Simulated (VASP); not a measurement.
Write the native input for VASP 6.6.1 that does the following.

- Task: single point
- Functional: PBEsol
- Potentials or basis: VASP PAW PBE potentials, release 64 (Cs_sv, Br)
- Cutoff: 500 eV
- k mesh: 4 × 4 × 4
- Occupations: gaussian, width 0.1 eV
- Spin: no spin polarisation
- Dipole correction: no
- Further INCAR settings: ALGO = Normal; EDIFF = 1e-06; NBANDS = 15

The structure of CsBr lies in POSCAR:

```
CsBr
1.0
    0.0000000000      3.6841415785      3.6841415785
    3.6841415785      0.0000000000      3.6841415785
    3.6841415785      3.6841415785      0.0000000000
Cs Br
1 1
Direct
    0.0000000000      0.0000000000      0.0000000000
    0.5000000000      0.5000000000      0.5000000000
```

These files were run (other wordings do the same):

INCAR

```
SYSTEM = CsBr
ALGO = Normal
EDIFF = 1E-6
ENCUT = 500
GGA = PS
GGA_COMPAT = .False.
ISIF = 2
ISMEAR = 0
LASPH = .True.
LCHARG = .False.
LREAL = .False.
LWAVE = .False.
NBANDS = 15
NELM = 120
PREC = Accurate
SIGMA = 0.1
```

KPOINTS

```
k-points
0
Gamma
  4 4 4
  0 0 0
```

Potentials or basis: VASP PAW PBE potentials, release 64 (Cs_sv, Br).

Command:

```bash
$ cat potpaw_PBE.64/Cs_sv/POTCAR potpaw_PBE.64/Br/POTCAR > POTCAR
$ mpirun -np 1 vasp_std > vasp.out
```

It gave:

| Property | Result |
| --- | --- |
| Pressure | -0.7 GPa |
| Band gap on the k mesh | 4.16 eV, direct |

Caveat: the PAW data sets were made with another functional, which shifts forces and pressure a little; spin-orbit coupling is left out, which moves the levels of the heavy elements.

Run time: 16 s on 1 thread of Intel(R) Xeon(R) Platinum 8259CL CPU @ 2.50GHz (Skylake/Cascade Lake), on a shared host, peak memory 0.23 GiB.
